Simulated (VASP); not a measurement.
# La3Pb (P1) in VASP: a series of runs

Runs on La3Pb. Level: LDA. Tasks: single point.

Everything below comes from runs of VASP 6.6.1. Logs are shortened: lines on timing, memory, paths and dates and some standing lists are left out, and cuts for length are marked.

### Step 1. The cell of the first run

The typed cell holds 4 atoms: a = 5.109 Å, b = 5.050 Å, c = 5.067 Å, α = 87.47°, β = 90.40°, γ = 89.11°.

### Step 2. Single point, LDA

INCAR

```
PREC = Accurate
ENCUT = 520
EDIFF = 1E-7
ISMEAR = 1
SIGMA = 0.1
LREAL = F
LASPH = T
NELM = 100
ALGO = Normal
ISIF = 2
LWAVE = F
LCHARG = F
GGA = CA
NBANDS = 32
```

KPOINTS

```
Automatic mesh
0
Gamma
  3 3 3
```

POSCAR

```
La3Pb
1.0
    5.1089100000      0.0397200000     -0.0183800000
    0.0397200000      5.0481200000      0.1118100000
   -0.0183800000      0.1118100000      5.0654100000
La Pb
3 1
Direct
    0.4755069950      0.5307662269      0.9932270214
    0.5172000000      0.9992900000      0.4976500000
    0.0268500000      0.4918600000      0.5118100000
    0.9739500000      0.0021900000      0.0210400000
```

Potentials or basis: VASP PAW LDA potentials, release 64 (La, Pb_d).

Command:

```
$ cat potpaw_LDA.64/La/POTCAR potpaw_LDA.64/Pb_d/POTCAR > POTCAR
$ mpirun -np 1 vasp_std > vasp.out
```

OUTCAR:

```text
PREC = Accurate
   ENCUT = 520
   EDIFF = 1E-7
   ISMEAR = 1
   LREAL = F
   LASPH = T
   NELM = 100
   ISIF = 2
   GGA = CA

 ion  position               nearest neighbor table
   1  0.476  0.531  0.993-   3 3.35   2 3.38   4 3.48   3 3.50   4 3.52   2 3.57   2 3.63   4 3.66
                             4 3.73
   2  0.517  0.999  0.498-   4 3.37   1 3.38   3 3.51   4 3.52   1 3.57   3 3.61   3 3.62   1 3.63
                             3 3.63   4 3.67   4 3.85
   3  0.027  0.492  0.512-   1 3.35   1 3.50   2 3.51   4 3.51   4 3.51   4 3.60   2 3.61   2 3.62
                             2 3.63   4 3.73
   4  0.974  0.002  0.021-   2 3.37   1 3.48   3 3.51   3 3.51   1 3.52   2 3.52   3 3.60   1 3.66
                             2 3.67   1 3.73   3 3.73   2 3.85

  LATTYP: Found a triclinic cell.
 ALAT       =     5.0666771921
 B/A-ratio  =     1.4251449279
 C/A-ratio  =     1.7649761193
 COS(alpha) =     0.0045998634
 COS(beta)  =     0.5874918424
 COS(gamma) =     0.7066730968

  Lattice vectors:

 A1 = (   0.0183800000,  -0.1118100000,  -5.0654100000)
 A2 = (   5.1272900000,  -0.0720900000,  -5.0837900000)
 A3 = (  -5.1302500000,  -5.1996500000,  -5.1588400000)

Analysis of symmetry for initial positions (statically):
=====================================================================
 Subroutine PRICEL returns:
 Original cell was already a primitive cell.

 Routine SETGRP: Setting up the symmetry group for a
 triclinic supercell.

 Subroutine GETGRP returns: Found  1 space group operations
 (whereof  1 operations were pure point group operations)
 out of a pool of  2 trial point group operations.

The static configuration has the point symmetry C_1 .

Analysis of symmetry for dynamics (positions and initial velocities):
=====================================================================
 Subroutine PRICEL returns:
 Original cell was already a primitive cell.

 Routine SETGRP: Setting up the symmetry group for a
 triclinic supercell.

 Subroutine GETGRP returns: Found  1 space group operations
 (whereof  1 operations were pure point group operations)
 out of a pool of  2 trial point group operations.

The dynamic configuration has the point symmetry C_1 .

 Subroutine INISYM returns: Found  1 space group operations
 (whereof  1 operations are pure point group operations),
 and found     1 'primitive' translations

----------------------------------------------------------------------------------------

                                     Primitive cell

  volume of cell :     130.5652

  direct lattice vectors                    reciprocal lattice vectors
     5.108910000  0.039720000 -0.018380000     0.195751250 -0.001556718  0.000744651
     0.039720000  5.048120000  0.111810000    -0.001556718  0.198202822 -0.004380627
    -0.018380000  0.111810000  5.065410000     0.000744651 -0.004380627  0.197516782

  length of vectors
     5.109097463  5.049514302  5.066677192     0.195758856  0.198257338  0.197566758

  position of ions in fractional coordinates (direct lattice)
     0.475506995  0.530766227  0.993227021
     0.517200000  0.999290000  0.497650000
     0.026850000  0.491860000  0.511810000
     0.973950000  0.002190000  0.021040000

  ion indices of the primitive-cell ions
   primitive index   ion index
                 1           1
                 2           2
                 3           3
                 4           4

----------------------------------------------------------------------------------------

 KPOINTS: Automatic mesh

Automatic generation of k-mesh.
 Grid dimensions read from file:
 generate k-points for:    3    3    3

 Generating k-lattice:

  Cartesian coordinates                     Fractional coordinates (reciprocal lattice)
     0.065250417 -0.000518906  0.000248217     0.333333333  0.000000000  0.000000000
    -0.000518906  0.066067607 -0.001460209     0.000000000  0.333333333  0.000000000
     0.000248217 -0.001460209  0.065838927     0.000000000  0.000000000  0.333333333

  Length of vectors
     0.065252952  0.066085779  0.065855586

  Shift w.r.t. Gamma in fractional coordinates (k-lattice)
     0.000000000  0.000000000  0.000000000

 Subroutine IBZKPT returns following result:
 ===========================================

 Found     14 irreducible k-points:

 Following reciprocal coordinates:
            Coordinates               Weight
  0.000000  0.000000  0.000000      1.000000
  0.333333 -0.000000  0.000000      2.000000
  0.000000  0.333333  0.000000      2.000000
  0.333333  0.333333  0.000000      2.000000
 -0.333333  0.333333  0.000000      2.000000
  0.000000 -0.000000  0.333333      2.000000
  0.333333 -0.000000  0.333333      2.000000
 -0.333333 -0.000000  0.333333      2.000000
  0.000000  0.333333  0.333333      2.000000
  0.333333  0.333333  0.333333      2.000000
 -0.333333  0.333333  0.333333      2.000000
 -0.000000 -0.333333  0.333333      2.000000
  0.333333 -0.333333  0.333333      2.000000
 -0.333333 -0.333333  0.333333      2.000000
   k-points           NKPTS =     14   k-points in BZ     NKDIM =     14   number of bands    NBANDS=     32
   number of dos      NEDOS =    301   number of ions     NIONS =      4
   total plane-waves  NPLWV =  64000
   dimension x,y,z NGX =    40 NGY =   40 NGZ =   40
   dimension x,y,z NGXF=    80 NGYF=   80 NGZF=   80
   ions per type =               3   1
   NGX,Y,Z   is equivalent  to a cutoff of  13.02, 13.17, 13.12 a.u.
   NGXF,Y,Z  is equivalent  to a cutoff of  26.03, 26.34, 26.25 a.u.
 SYSTEM =  unknown system
   PREC   = accura    normal or accurate (medium, high low for compatibility)
   ISTART =      0    job   : 0-new  1-cont  2-samecut
   ICHARG =      2    charge: 1-file 2-atom 10-const
   ISPIN  =      1    spin polarized calculation?
   LNONCOLLINEAR =      F non collinear calculations
   LSORBIT =      F    spin-orbit coupling
   LASPH  =      T    aspherical Exc in radial PAW
   ENCUT  =  520.0 eV  38.22 Ry    6.18 a.u.   9.50  9.39  9.42*2*pi/ulx,y,z
   NELM   =    100;   NELMIN=  2; NELMDL= -5     # of ELM steps
   EDIFF  = 0.1E-06   stopping-criterion for ELM
   LREAL  =      F    real-space projection
   EDIFFG = 0.1E-05   stopping-criterion for IOM
   NSW    =      0    number of steps for IOM
   IBRION =     -1    ionic relax: 0-MD 1-quasi-New 2-CG
   NFREE  =      0    steps in history (QN), initial steepest desc. (CG)
   ISIF   =      2    stress and relaxation
   ISYM   =      2    0-nonsym 1-usesym 2-fastsym
   POTIM  = 0.5000    time-step for ionic-motion
   TEBEG  =    0.0;   TEEND  =   0.0 temperature during run
   PSTRESS=    0.0 pullay stress
   NELECT =      47.0000    total number of electrons
   NUPDOWN=      -1.0000    fix difference up-down
   EMIN   =  10.00;   EMAX   =-10.00  energy-range for DOS
   EFERMI =   0.00;   METHOD = LEGACY
   ISMEAR =     1;   SIGMA  =   0.10  broadening in eV -4-tet -1-fermi 0-gaus
   EFERMI_NEDOS =   21; number of points for ismear=-14 and -15
   IALGO  =     38    algorithm
   IMIX   =      4    mixing-type and parameters
     AMIX     =   0.40;   BMIX     =  1.00
     AMIX_MAG =   1.60;   BMIX_MAG =  1.00
  volume/ion in A,a.u.               =      32.64       220.27
  Fermi-wavevector in a.u.,A,eV,Ry     =   1.164568  2.200715 18.452487  1.356220
  Thomas-Fermi vector in A             =   2.301105
   LORBIT       =      0    0 simple, 1 ext, 2 COOP (PROOUT), +10 PAW based schemes
   GGA     = CA    functional components
   LHFCALC =     F    Hartree Fock is set to
   AEXX    =    0.0000 exact exchange contribution
   IVDW    =     0    specifies the selected vdW correction
   LEPSILON=     F    determine dielectric tensor
   LRPA    =     F    only Hartree local field effects (RPA)
 non-spin polarized calculation
 Methfessel and Paxton  Order N= 1 SIGMA  =   0.10
  energy-cutoff  :      520.00
  volume of cell :      130.57
 maximum number of plane-waves:      3541
 NGX is ok and might be reduce to    40
   NGX = 19   NGY = 19   NGZ = 19

 number of electron      47.0000002 magnetization

 Free energy of the ion-electron system (eV)
  ---------------------------------------------------
  ext. energy  EPLUGINS =         0.00000000
  ---------------------------------------------------
  free energy    TOTEN  =       -22.30644436 eV

  energy without entropy =      -22.29270309  energy(sigma->0) =      -22.30186393

 E-fermi :   8.3157     XC(G=0): -10.2491

 val. band max:        8.3094184743   @ k =   0.0000   0.0000   0.0000
 cond. band min:       8.3229940301   @ k =  -0.0000  -0.3333   0.3333
 fundamental gap:      0.0135755558
 Fermi energy:         8.3157262056

 k-point     1 :       0.0000    0.0000    0.0000
  band No.  band energies     occupation
      1     -24.4996      2.00000
      2     -24.1591      2.00000
      3     -24.1473      2.00000
      4      -8.9177      2.00000
      5      -8.8175      2.00000
      6      -8.6892      2.00000
[... 24 lines left out ...]
     31       9.9607     -0.00000
     32       9.9889     -0.00000

 k-point     2 :       0.3333   -0.0000    0.0000
  band No.  band energies     occupation
      1     -24.4397      2.00000
      2     -24.2294      2.00000
      3     -24.1383      2.00000
      4      -8.8298      2.00000
      5      -8.6445      2.00000
      6      -8.5232      2.00000
[... 24 lines left out ...]
     31       9.8939     -0.00000
     32       9.9040     -0.00000

 k-point     3 :       0.0000    0.3333    0.0000
  band No.  band energies     occupation
      1     -24.4346      2.00000
      2     -24.2289      2.00000
      3     -24.1438      2.00000
      4      -8.7757      2.00000
      5      -8.6584      2.00000
      6      -8.5294      2.00000
[... 24 lines left out ...]
     31       9.9054     -0.00000
     32       9.9251     -0.00000

 k-point     4 :       0.3333    0.3333    0.0000
  band No.  band energies     occupation
      1     -24.3879      2.00000
      2     -24.2535      2.00000
      3     -24.1650      2.00000
      4      -8.7957      2.00000
      5      -8.6478      2.00000
      6      -8.5305      2.00000
[... 24 lines left out ...]
     31       9.8729     -0.00000
     32       9.9182     -0.00000

 k-point     5 :      -0.3333    0.3333    0.0000
  band No.  band energies     occupation
      1     -24.3883      2.00000
      2     -24.2431      2.00000
      3     -24.1753      2.00000
      4      -8.7768      2.00000
      5      -8.6072      2.00000
      6      -8.5266      2.00000
[... 24 lines left out ...]
     31       9.8674     -0.00000
     32       9.9399     -0.00000

 k-point     6 :       0.0000   -0.0000    0.3333
  band No.  band energies     occupation
      1     -24.4254      2.00000
      2     -24.2271      2.00000
      3     -24.1554      2.00000
      4      -8.7573      2.00000
      5      -8.7013      2.00000
      6      -8.5404      2.00000
[... 24 lines left out ...]
     31       9.9004     -0.00000
     32       9.9192     -0.00000

 k-point     7 :       0.3333   -0.0000    0.3333
  band No.  band energies     occupation
      1     -24.3713      2.00000
      2     -24.2462      2.00000
      3     -24.1899      2.00000
      4      -8.7778      2.00000
      5      -8.6519      2.00000
      6      -8.5214      2.00000
[... 24 lines left out ...]
     31       9.8828     -0.00000
     32       9.9746     -0.00000

 k-point     8 :      -0.3333   -0.0000    0.3333
  band No.  band energies     occupation
      1     -24.3763      2.00000
      2     -24.2340      2.00000
      3     -24.1970      2.00000
      4      -8.8557      2.00000
      5      -8.5967      2.00000
      6      -8.5178      2.00000
[... 24 lines left out ...]
     31       9.8501     -0.00000
     32       9.9458     -0.00000

 k-point     9 :       0.0000    0.3333    0.3333
  band No.  band energies     occupation
      1     -24.3815      2.00000
      2     -24.2347      2.00000
      3     -24.1901      2.00000
      4      -8.9048      2.00000
      5      -8.6106      2.00000
      6      -8.5329      2.00000
[... 24 lines left out ...]
     31       9.8418     -0.00000
     32       9.9475     -0.00000

 k-point    10 :       0.3333    0.3333    0.3333
  band No.  band energies     occupation
      1     -24.3479      2.00000
      2     -24.2606      2.00000
      3     -24.1950      2.00000
      4      -9.0909      2.00000
      5      -8.6539      2.00000
      6      -8.6330      2.00000
[... 24 lines left out ...]
     31       9.8796     -0.00000
     32       9.9091     -0.00000

 k-point    11 :      -0.3333    0.3333    0.3333
  band No.  band energies     occupation
      1     -24.3507      2.00000
      2     -24.2457      2.00000
      3     -24.2072      2.00000
      4      -9.1091      2.00000
      5      -8.6597      2.00000
      6      -8.6089      2.00000
[... 24 lines left out ...]
     31       9.8732     -0.00000
     32       9.8966     -0.00000

 k-point    12 :      -0.0000   -0.3333    0.3333
  band No.  band energies     occupation
      1     -24.3637      2.00000
      2     -24.2549      2.00000
      3     -24.1885      2.00000
      4      -8.7651      2.00000
      5      -8.6437      2.00000
      6      -8.5457      2.00000
[... 24 lines left out ...]
     31       9.8935     -0.00000
     32       9.9749     -0.00000

 k-point    13 :       0.3333   -0.3333    0.3333
  band No.  band energies     occupation
      1     -24.3295      2.00000
      2     -24.2468      2.00000
      3     -24.2282      2.00000
      4      -9.0126      2.00000
      5      -8.6587      2.00000
      6      -8.6264      2.00000
[... 24 lines left out ...]
     31       9.9362     -0.00000
     32       9.9492     -0.00000

 k-point    14 :      -0.3333   -0.3333    0.3333
  band No.  band energies     occupation
      1     -24.3332      2.00000
      2     -24.2643      2.00000
      3     -24.2066      2.00000
      4      -9.0560      2.00000
      5      -8.6544      2.00000
      6      -8.6144      2.00000
[... 24 lines left out ...]
     31       9.8614     -0.00000
     32       9.9028     -0.00000

------------------------ aborting loop because EDIFF is reached ----------------------------------------

  FORCE on cell =-STRESS in cart. coord.  units (eV):
  Direction    XX          YY          ZZ          XY          YZ          ZX
  --------------------------------------------------------------------------------------
  -------------------------------------------------------------------------------------
  Total       -2.3871699     -2.4242740     -2.2087957     -0.1992740     -0.4730108     -0.1157308
  in kB      -29.2931831    -29.7484902    -27.1043358     -2.4453097     -5.8043598     -1.4201437
  external PRESSURE =     -28.7153364 kB  Pullay stress =       0.0000000 kB

 VOLUME and BASIS-vectors are now :
 -----------------------------------------------------------------------------
  energy-cutoff  :      520.00
  volume of cell :      130.57
      direct lattice vectors                 reciprocal lattice vectors
     5.108910000  0.039720000 -0.018380000     0.195751250 -0.001556718  0.000744651
     0.039720000  5.048120000  0.111810000    -0.001556718  0.198202822 -0.004380627
    -0.018380000  0.111810000  5.065410000     0.000744651 -0.004380627  0.197516782

 POSITION                                       TOTAL-FORCE (eV/Angst)
 -----------------------------------------------------------------------------------
      2.43215      2.80931      5.08171         0.329412     -0.342886      0.205538
      2.67287      5.12072      2.62303        -0.104502      0.184388      0.065859
      0.14730      2.54126      2.64703        -0.516707      0.061278     -0.082815
      4.97552      0.05209      0.08892         0.291797      0.097221     -0.188582
 -----------------------------------------------------------------------------------
    total drift:                               -0.000139     -0.000083     -0.000017

  FREE ENERGIE OF THE ION-ELECTRON SYSTEM (eV)
  ---------------------------------------------------
  free  energy   TOTEN  =       -22.3064443575 eV

  energy  without entropy=      -22.2927030895  energy(sigma->0) =      -22.30186393
```

Wall time 66 s (1 thread of Intel Xeon Platinum 8375C at 2.90GHz (Ice Lake), shared host); peak memory 0.23 GiB.

Results:

* Free energy: -22.3064 eV
* Pressure: -2.9 GPa
* Largest force: 0.527 eV/Å
* Band gap on the k mesh: zero (an odd number of electrons rules out a gap without spin polarisation)

Forces on the atoms (eV/Å):
```
La   0.329 -0.343  0.206
La  -0.105  0.184  0.066
La  -0.517  0.061 -0.083
Pb   0.292  0.097 -0.189
```

Stress tensor (GPa, compression positive):
```
-2.93 -0.24 -0.14
-0.24 -2.97 -0.58
-0.14 -0.58 -2.71
```

Caveat: the k points lie up to 0.42 Å⁻¹ apart, too coarse for converged energies and pressures of a metal; spin-orbit coupling is left out, which moves the levels of the heavy elements.

### Step 3. Single point, LDA

INCAR

```
PREC = Accurate ; ENCUT = 520
EDIFF = 1E-6 ; ISMEAR = 1
SIGMA = 0.1 ; LREAL = False
LASPH = True ; NELM = 60
ALGO = Normal ; ISIF = 2
LWAVE = False ; LCHARG = True
GGA = CA ; LELF = True
LVHAR = True ; NBANDS = 32
```

KPOINTS is that of step 2.

POSCAR, as its differences from that of step 2:

```diff
@@ -8,3 +8,3 @@
 Direct
-    0.4755069950      0.5307662269      0.9932270214
+    0.4794220200      0.5307350925      0.9932419144
     0.5172000000      0.9992900000      0.4976500000
```

Potentials or basis: VASP PAW LDA potentials, release 64 (La, Pb_d).

Command:

```
$ cat potpaw_LDA.64/La/POTCAR potpaw_LDA.64/Pb_d/POTCAR > POTCAR
$ mpirun -np 1 vasp_std > vasp.out
```

Run time: 58 s. Hardware: 1 thread of Intel Xeon Platinum 8375C at 2.90GHz (Ice Lake), shared host; peak memory 0.23 GiB.

Results (log left out):

* Free energy: -22.3127 eV
* Pressure: -2.8 GPa
* Largest force: 0.517 eV/Å
* Band gap on the k mesh: zero (an odd number of electrons rules out a gap without spin polarisation)

Forces in eV/Å, atoms in the order of the input:
```
La   0.300 -0.344  0.213
La  -0.108  0.177  0.064
La  -0.504  0.075 -0.089
Pb   0.312  0.092 -0.189
```

Stress tensor (GPa, compression positive):
```
-2.88 -0.20 -0.13
-0.20 -2.97 -0.58
-0.13 -0.58 -2.69
```

Levels at points of the mesh, in eV from the Fermi level:
| k point | band 19 | band 20 | band 21 | band 22 | band 23 | band 24 | band 25 | band 26 | band 27 | band 28 |
| --- | --- | --- | --- | --- | --- | --- | --- | --- | --- | --- |
| (0.00, 0.00, 0.00) | -2.57 | -1.20 | -1.09 | -1.00 | -0.98 | -0.85 | 0.00 | 0.05 | 0.22 | 1.27 |

Caveat: the k points lie up to 0.42 Å⁻¹ apart, too coarse for converged energies and pressures of a metal; spin-orbit coupling is left out, which moves the levels of the heavy elements.

### Step 4. Single point, LDA

INCAR

```
SYSTEM = La3Pb
  ALGO = Normal
  EDIFF = 1E-6
  ENCUT = 520
  GGA = CA
  ISIF = 2
  ISMEAR = 1
  LASPH = .TRUE.
  LCHARG = .FALSE.
  LREAL = .FALSE.
  LWAVE = .FALSE.
  NBANDS = 32
  NELM = 100
  PREC = Accurate
  SIGMA = 0.1
```

KPOINTS

```
k-points
0
G
  3 3 3
  0 0 0
```

POSCAR, as its differences from that of step 3:

```diff
@@ -8,3 +8,3 @@
 Direct
-    0.4794220200      0.5307350925      0.9932419144
+    0.4731579800      0.5307849075      0.9932180856
     0.5172000000      0.9992900000      0.4976500000
```

Command:

```
$ cat potpaw_LDA.64/La/POTCAR potpaw_LDA.64/Pb_d/POTCAR > POTCAR
$ mpirun -np 1 vasp_std > vasp.out
```

Run time: 56 s. Hardware: 1 thread of Intel Xeon Platinum 8375C at 2.90GHz (Ice Lake), shared host; peak memory 0.23 GiB.

It converged, with:

* Free energy: -22.3024 eV
* Pressure: -2.9 GPa
* Largest force: 0.531 eV/Å
* Band gap on the k mesh: zero (an odd number of electrons rules out a gap without spin polarisation)

Forces on the atoms (eV/Å):
```
La   0.345 -0.342  0.200
La  -0.102  0.188  0.066
La  -0.523  0.054 -0.079
Pb   0.280  0.100 -0.188
```

Stress tensor (GPa, compression positive):
```
-2.95 -0.27 -0.15
-0.27 -2.97 -0.58
-0.15 -0.58 -2.72
```

Levels at points of the mesh, in eV from the Fermi level:
```csv
k point,band 21,band 22,band 23,band 24,band 25,band 26
"(0.00, 0.00, 0.00)",-1.09,-1.00,-0.99,-0.85,-0.01,0.04
```

Caveat: the k points lie up to 0.42 Å⁻¹ apart, too coarse for converged energies and pressures of a metal; spin-orbit coupling is left out, which moves the levels of the heavy elements.

[end of part 1 of 2]
